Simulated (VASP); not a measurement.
# Cr (Im-3m) in VASP: a series of runs

Cr is run at these levels: PBE; tasks: single point.

All numbers are computed with VASP 6.6.1; they aren't measurements. Logs are shortened: lines on timing, memory, paths and dates and some standing lists are left out, and cuts for length are marked.

## Step 1: The cell of the first run

Symmetry: Im-3m, No. 229, cubic system. The conventional cell has a = 2.760 Å, b = 2.760 Å, c = 2.760 Å, α = 90.00°, β = 90.00°, γ = 90.00°. Cr (site symmetry m-3m) has 14 Cr at 2.39 to 2.76 Å within 3.2 Å.

## Step 2: Single point, PBE (volume scaled by 0.91)

The input, INCAR:

```
SYSTEM = Cr
PREC = Accurate
ENCUT = 520
EDIFF = 1E-6
ISMEAR = 0
SIGMA = 0.1
LREAL = .FALSE.
LASPH = .TRUE.
NELM = 100
ALGO = Normal
ISIF = 2
LWAVE = .FALSE.
LCHARG = .FALSE.
GGA = PE
NBANDS = 12
```

The input, KPOINTS:

```
regular mesh
0
G
  20 20 20
  0 0 0
```

The input, POSCAR:

```
Cr
1.0
   -1.3798478368      1.3798478368      1.3798478368
    1.3798478368     -1.3798478368      1.3798478368
    1.3798478368      1.3798478368     -1.3798478368
Cr
1
Direct
    0.0000000000      0.0000000000      0.0000000000
```

Potentials or basis: VASP PAW PBE potentials, release 64 (Cr_pv).

Launch:

```sh
> cat potpaw_PBE.64/Cr_pv/POTCAR > POTCAR
> mpirun -np 1 vasp_std > vasp.out
```

OUTCAR:

```text
SYSTEM = Cr
   PREC = Accurate
   ENCUT = 520
   EDIFF = 1E-6
   ISMEAR = 0
   LREAL = .FALSE.
   LASPH = .TRUE.
   NELM = 100
   ISIF = 2
   GGA = PE

 ion  position               nearest neighbor table
   1  0.000  0.000  0.000-

  LATTYP: Found a body centered cubic cell.
 ALAT       =     2.7596956736

  Lattice vectors:

 A1 = (  -1.3798478368,   1.3798478368,   1.3798478368)
 A2 = (   1.3798478368,  -1.3798478368,   1.3798478368)
 A3 = (   1.3798478368,   1.3798478368,  -1.3798478368)

Analysis of symmetry for initial positions (statically):
=====================================================================
 Subroutine PRICEL returns:
 Original cell was already a primitive cell.

 Routine SETGRP: Setting up the symmetry group for a
 body centered cubic supercell.

 Subroutine GETGRP returns: Found 48 space group operations
 (whereof 48 operations were pure point group operations)
 out of a pool of 48 trial point group operations.

The static configuration has the point symmetry O_h .

Analysis of symmetry for dynamics (positions and initial velocities):
=====================================================================
 Subroutine PRICEL returns:
 Original cell was already a primitive cell.

 Routine SETGRP: Setting up the symmetry group for a
 body centered cubic supercell.

 Subroutine GETGRP returns: Found 48 space group operations
 (whereof 48 operations were pure point group operations)
 out of a pool of 48 trial point group operations.

The dynamic configuration has the point symmetry O_h .

 Subroutine INISYM returns: Found 48 space group operations
 (whereof 48 operations are pure point group operations),
 and found     1 'primitive' translations

----------------------------------------------------------------------------------------

                                     Primitive cell

  volume of cell :      10.5088

  direct lattice vectors                    reciprocal lattice vectors
    -1.379847837  1.379847837  1.379847837     0.000000000  0.362358795  0.362358795
     1.379847837 -1.379847837  1.379847837     0.362358795  0.000000000  0.362358795
     1.379847837  1.379847837 -1.379847837     0.362358795  0.362358795  0.000000000

  length of vectors
     2.389966560  2.389966560  2.389966560     0.512452723  0.512452723  0.512452723

  position of ions in fractional coordinates (direct lattice)
     0.000000000  0.000000000  0.000000000

  ion indices of the primitive-cell ions
   primitive index   ion index
                 1           1

----------------------------------------------------------------------------------------

 KPOINTS: regular mesh

Automatic generation of k-mesh.
 Grid dimensions read from file:
 generate k-points for:   20   20   20

 Generating k-lattice:

  Cartesian coordinates                     Fractional coordinates (reciprocal lattice)
     0.000000000  0.018117940  0.018117940     0.050000000  0.000000000  0.000000000
     0.018117940  0.000000000  0.018117940     0.000000000  0.050000000  0.000000000
     0.018117940  0.018117940  0.000000000     0.000000000  0.000000000  0.050000000

  Length of vectors
     0.025622636  0.025622636  0.025622636

  Shift w.r.t. Gamma in fractional coordinates (k-lattice)
     0.000000000  0.000000000  0.000000000

 Subroutine IBZKPT returns following result:
 ===========================================

 Found    256 irreducible k-points:

 Following reciprocal coordinates:
            Coordinates               Weight
  0.000000  0.000000  0.000000      1.000000
  0.050000  0.000000  0.000000     12.000000
  0.100000  0.000000  0.000000     12.000000
  0.150000  0.000000  0.000000     12.000000
  0.200000  0.000000  0.000000     12.000000
  0.250000  0.000000  0.000000     12.000000
[... 16 lines left out ...]
  0.200000  0.100000  0.000000     48.000000
  0.250000  0.100000  0.000000     48.000000
 [... further k-points ...]
   k-points           NKPTS =    256   k-points in BZ     NKDIM =    256   number of bands    NBANDS=     12
   number of dos      NEDOS =    301   number of ions     NIONS =      1
   total plane-waves  NPLWV =   5832
   dimension x,y,z NGX =    18 NGY =   18 NGZ =   18
   dimension x,y,z NGXF=    36 NGYF=   36 NGZF=   36
   ions per type =               1
   NGX,Y,Z   is equivalent  to a cutoff of  12.52, 12.52, 12.52 a.u.
   NGXF,Y,Z  is equivalent  to a cutoff of  25.04, 25.04, 25.04 a.u.
 SYSTEM =  Cr
   PREC   = accura    normal or accurate (medium, high low for compatibility)
   ISTART =      0    job   : 0-new  1-cont  2-samecut
   ICHARG =      2    charge: 1-file 2-atom 10-const
   ISPIN  =      1    spin polarized calculation?
   LNONCOLLINEAR =      F non collinear calculations
   LSORBIT =      F    spin-orbit coupling
   LASPH  =      T    aspherical Exc in radial PAW
   ENCUT  =  520.0 eV  38.22 Ry    6.18 a.u.   4.44  4.44  4.44*2*pi/ulx,y,z
   NELM   =    100;   NELMIN=  2; NELMDL= -5     # of ELM steps
   EDIFF  = 0.1E-05   stopping-criterion for ELM
   LREAL  =      F    real-space projection
   EDIFFG = 0.1E-04   stopping-criterion for IOM
   NSW    =      0    number of steps for IOM
   IBRION =     -1    ionic relax: 0-MD 1-quasi-New 2-CG
   NFREE  =      0    steps in history (QN), initial steepest desc. (CG)
   ISIF   =      2    stress and relaxation
   ISYM   =      2    0-nonsym 1-usesym 2-fastsym
   POTIM  = 0.5000    time-step for ionic-motion
   TEBEG  =    0.0;   TEEND  =   0.0 temperature during run
   PSTRESS=    0.0 pullay stress
   NELECT =      12.0000    total number of electrons
   NUPDOWN=      -1.0000    fix difference up-down
   EMIN   =  10.00;   EMAX   =-10.00  energy-range for DOS
   EFERMI =   0.00;   METHOD = LEGACY
   ISMEAR =     0;   SIGMA  =   0.10  broadening in eV -4-tet -1-fermi 0-gaus
   EFERMI_NEDOS =   21; number of points for ismear=-14 and -15
   IALGO  =     38    algorithm
   IMIX   =      4    mixing-type and parameters
     AMIX     =   0.40;   BMIX     =  1.00
     AMIX_MAG =   1.60;   BMIX_MAG =  1.00
  volume/ion in A,a.u.               =      10.51        70.92
  Fermi-wavevector in a.u.,A,eV,Ry     =   1.711134  3.233575 39.837586  2.927980
  Thomas-Fermi vector in A             =   2.789304
   LORBIT       =      0    0 simple, 1 ext, 2 COOP (PROOUT), +10 PAW based schemes
   GGA     = PE    functional components
   LHFCALC =     F    Hartree Fock is set to
   AEXX    =    0.0000 exact exchange contribution
   IVDW    =     0    specifies the selected vdW correction
   LEPSILON=     F    determine dielectric tensor
   LRPA    =     F    only Hartree local field effects (RPA)
 non-spin polarized calculation
 Gauss-broadening in eV      SIGMA  =   0.10
  energy-cutoff  :      520.00
  volume of cell :       10.51
 maximum number of plane-waves:       321
 NGX is ok and might be reduce to    18
   NGX =  9   NGY =  9   NGZ =  9

 number of electron      12.0000002 magnetization

 Free energy of the ion-electron system (eV)
  ---------------------------------------------------
  ext. energy  EPLUGINS =         0.00000000
  ---------------------------------------------------
  free energy    TOTEN  =        -9.43279534 eV

  energy without entropy =       -9.42958795  energy(sigma->0) =       -9.43119164

 E-fermi :  12.4028     XC(G=0): -14.2322

 val. band max:       12.3884485940   @ k =   0.1000   0.0500   0.0500
 cond. band min:      12.4189219669   @ k =   0.1500   0.0500   0.0000
 fundamental gap:      0.0304733729
 Fermi energy:        12.4028156646

 k-point     1 :       0.0000    0.0000    0.0000
  band No.  band energies     occupation
      1     -30.2059      2.00000
      2     -30.2059      2.00000
      3     -30.2059      2.00000
      4       4.2016      2.00000
      5      11.3387      2.00000
      6      11.3387      2.00000
      7      11.3387      2.00000
      8      13.6577      0.00000
      9      13.6577      0.00000
     10      19.5510      0.00000
     11      35.4181      0.00000
     12      35.4181      0.00000

 k-point     2 :       0.0500    0.0000    0.0000
  band No.  band energies     occupation
      1     -30.2377      2.00000
      2     -30.2153      2.00000
      3     -30.2061      2.00000
      4       4.3219      2.00000
      5      11.2892      2.00000
      6      11.3309      2.00000
      7      11.4237      2.00000
      8      13.6000      0.00000
      9      13.6611      0.00000
     10      19.5511      0.00000
     11      35.2081      0.00000
     12      35.4043      0.00000

 k-point     3 :       0.1000    0.0000    0.0000
  band No.  band energies     occupation
      1     -30.3296      2.00000
      2     -30.2429      2.00000
      3     -30.2069      2.00000
      4       4.6731      2.00000
      5      11.1477      2.00000
      6      11.2961      2.00000
      7      11.6740      2.00000
      8      13.4586      0.00000
      9      13.6723      0.00000
     10      19.5510      0.00000
     11      34.5815      0.00000
     12      35.2922      0.00000
[... 286 lines left out ...]
 k-point    23 :       0.2000    0.1000    0.0000
  band No.  band energies     occupation
      1     -30.8732      2.00000
      2     -30.4027      2.00000
      3     -30.2504      2.00000
      4       6.9211      2.00000
      5      10.3991      2.00000
      6      10.7146      2.00000
      7      13.1204      0.00000
      8      13.6075      0.00000
      9      13.9555      0.00000
     10      19.5505      0.00000
     11      30.4921      0.00000
     12      32.4729      0.00000

 k-point    24 :       0.2500    0.1000    0.0000
  band No.  band energies     occupation
      1     -31.0382      2.00000
      2     -30.4704      2.00000
      3     -30.2540      2.00000
      4       7.4905      2.00000
      5      10.1391      2.00000
      6      10.8082      2.00000
      7      13.2332      0.00000
      8      13.9928      0.00000
      9      14.3950      0.00000
     10      19.5502      0.00000
     11      28.6975      0.00000
     12      31.5847      0.00000

 [... further k-points ...]
[... 5 lines left out ...]
  --------------------------------------------------------------------------------------
  -------------------------------------------------------------------------------------
  Total        1.9146229      1.9146229      1.9146229      0.0000000     -0.0000000      0.0000000
  in kB      291.9041341    291.9041341    291.9041341      0.0000000     -0.0000000      0.0000000
  external PRESSURE =     291.9041341 kB  Pullay stress =       0.0000000 kB

 VOLUME and BASIS-vectors are now :
 -----------------------------------------------------------------------------
  energy-cutoff  :      520.00
  volume of cell :       10.51
      direct lattice vectors                 reciprocal lattice vectors
    -1.379847837  1.379847837  1.379847837     0.000000000  0.362358795  0.362358795
     1.379847837 -1.379847837  1.379847837     0.362358795  0.000000000  0.362358795
     1.379847837  1.379847837 -1.379847837     0.362358795  0.362358795  0.000000000

 POSITION                                       TOTAL-FORCE (eV/Angst)
 -----------------------------------------------------------------------------------
      0.00000      0.00000      0.00000        -0.000000     -0.000000      0.000000
 -----------------------------------------------------------------------------------
    total drift:                                0.000000      0.000000     -0.000000

  FREE ENERGIE OF THE ION-ELECTRON SYSTEM (eV)
  ---------------------------------------------------
  free  energy   TOTEN  =        -9.4327953400 eV

  energy  without entropy=       -9.4295879485  energy(sigma->0) =       -9.43119164
```

Wall time 13 s (1 thread of Intel Xeon 6975P-C, shared host); peak memory 0.14 GiB.

Results:

* Free energy: -9.4328 eV
* Pressure: 29.2 GPa
* Band gap on the k mesh: zero (band 6 reaches 15.17 eV, above the bottom of band 7 at 11.34 eV)

Levels at points of the mesh, in eV from the Fermi level:
```csv
k point,band 2,band 3,band 4,band 5,band 6,band 7,band 8,band 9,band 10,band 11
"(0.00, 0.00, 0.00)",-42.61,-42.61,-8.20,-1.06,-1.06,-1.06,1.25,1.25,7.15,23.02
"(0.50, 0.00, 0.00)",-42.99,-42.62,-4.95,-2.83,1.28,1.37,1.66,3.22,7.14,11.10
"(0.50, 0.50, 0.50)",-43.44,-43.44,-4.96,-4.96,2.77,2.77,2.77,7.15,11.50,11.50
```

Caveat: the run has no spin polarisation.

## Step 3: Single point, PBE (volume scaled by 0.94)

The input, INCAR:

```
PREC     = Accurate       # precision mode
ENCUT    = 520            # plane-wave cutoff, eV
EDIFF    = 1E-7           # SCF threshold, eV
ISMEAR   = 0              # smearing method
SIGMA    = 0.1            # smearing width, eV
LREAL    = F              # projectors in reciprocal space
LASPH    = T              # aspherical terms in the spheres
NELM     = 60             # most SCF steps
ALGO     = Normal         # electronic algorithm
ISIF     = 2              # what is computed and relaxed
LWAVE    = F              # write WAVECAR
LCHARG   = F              # write CHGCAR
GGA      = PE             # functional
NBANDS   = 12             # bands
```

The input, KPOINTS:

```
regular mesh
0
Gamma
  20 20 20
```

The input, POSCAR:

```
Cr
1.0
   -1.3948473580      1.3948473580      1.3948473580
    1.3948473580     -1.3948473580      1.3948473580
    1.3948473580      1.3948473580     -1.3948473580
Cr
1
Direct
    0.0000000000      0.0000000000      0.0000000000
```

Potentials or basis: VASP PAW PBE potentials, release 64 (Cr_pv).

Launch:

```sh
> cat potpaw_PBE.64/Cr_pv/POTCAR > POTCAR
> mpirun -np 1 vasp_std > vasp.out
```

OUTCAR:

```text
PREC = Accurate
   ENCUT = 520
   EDIFF = 1E-7
   ISMEAR = 0
   LREAL = F
   LASPH = T
   NELM = 60
   ISIF = 2
   GGA = PE

 ion  position               nearest neighbor table
   1  0.000  0.000  0.000-

  LATTYP: Found a body centered cubic cell.
 ALAT       =     2.7896947160

  Lattice vectors:

 A1 = (  -1.3948473580,   1.3948473580,   1.3948473580)
 A2 = (   1.3948473580,  -1.3948473580,   1.3948473580)
 A3 = (   1.3948473580,   1.3948473580,  -1.3948473580)

Analysis of symmetry for initial positions (statically):
=====================================================================
 Subroutine PRICEL returns:
 Original cell was already a primitive cell.

 Routine SETGRP: Setting up the symmetry group for a
 body centered cubic supercell.

 Subroutine GETGRP returns: Found 48 space group operations
 (whereof 48 operations were pure point group operations)
 out of a pool of 48 trial point group operations.

The static configuration has the point symmetry O_h .

Analysis of symmetry for dynamics (positions and initial velocities):
=====================================================================
[... 161 lines left out ...]
 fundamental gap:      0.0300817624
 Fermi energy:        11.9046312889

 k-point     1 :       0.0000    0.0000    0.0000
  band No.  band energies     occupation
      1     -30.7529      2.00000
      2     -30.7529      2.00000
      3     -30.7529      2.00000
      4       3.8109      2.00000
      5      10.8897      2.00000
      6      10.8897      2.00000
      7      10.8897      2.00000
      8      13.1144      0.00000
      9      13.1144      0.00000
     10      19.0315      0.00000
     11      34.6707      0.00000
     12      34.6707      0.00000
[... 331 lines left out ...]
 k-point    24 :       0.2500    0.1000   -0.0000
  band No.  band energies     occupation
      1     -31.5051      2.00000
      2     -30.9932      2.00000
      3     -30.7960      2.00000
      4       7.0702      2.00000
      5       9.7441      2.00000
      6      10.3561      2.00000
      7      12.7070      0.00000
      8      13.4288      0.00000
      9      13.8063      0.00000
     10      19.0305      0.00000
     11      27.7656      0.00000
     12      30.7388      0.00000

 [... further k-points ...]
[... 5 lines left out ...]
  --------------------------------------------------------------------------------------
  -------------------------------------------------------------------------------------
  Total        1.1978025      1.1978025      1.1978025     -0.0000000     -0.0000000     -0.0000000
  in kB      176.7892097    176.7892097    176.7892097     -0.0000000     -0.0000000     -0.0000000
  external PRESSURE =     176.7892097 kB  Pullay stress =       0.0000000 kB

 VOLUME and BASIS-vectors are now :
 -----------------------------------------------------------------------------
  energy-cutoff  :      520.00
  volume of cell :       10.86
      direct lattice vectors                 reciprocal lattice vectors
    -1.394847358  1.394847358  1.394847358     0.000000000  0.358462162  0.358462162
     1.394847358 -1.394847358  1.394847358     0.358462162  0.000000000  0.358462162
     1.394847358  1.394847358 -1.394847358     0.358462162  0.358462162  0.000000000

 POSITION                                       TOTAL-FORCE (eV/Angst)
 -----------------------------------------------------------------------------------
      0.00000      0.00000      0.00000         0.000000      0.000000      0.000000
 -----------------------------------------------------------------------------------
    total drift:                                0.000000     -0.000000      0.000000

  FREE ENERGIE OF THE ION-ELECTRON SYSTEM (eV)
  ---------------------------------------------------
  free  energy   TOTEN  =        -9.4833738409 eV

  energy  without entropy=       -9.4801727748  energy(sigma->0) =       -9.48177331
```

It took 14 s on 1 thread of Intel Xeon 6975P-C, shared host; peak memory 0.15 GiB.

What came out:

| Quantity | Value |
| --- | --- |
| Free energy | -9.4834 eV |
| Pressure | 17.7 GPa |
| Band gap on the k mesh | zero (band 6 reaches 14.55 eV, above the bottom of band 7 at 10.89 eV) |

Levels at points of the mesh, in eV from the Fermi level:
| k point | band 3 | band 4 | band 5 | band 6 | band 7 | band 8 | band 9 | band 10 |
| --- | --- | --- | --- | --- | --- | --- | --- | --- |
| (0.00, 0.00, 0.00) | -42.66 | -8.09 | -1.01 | -1.01 | -1.01 | 1.21 | 1.21 | 7.13 |
| (0.50, 0.00, 0.00) | -42.67 | -4.77 | -2.70 | 1.22 | 1.27 | 1.59 | 3.08 | 7.12 |
| (0.50, 0.50, 0.50) | -43.41 | -4.73 | -4.73 | 2.65 | 2.65 | 2.65 | 7.12 | 11.18 |

Caveat: the run has no spin polarisation. Spin polarisation is off, so any magnetic state and its effect on volume and gap are missing.
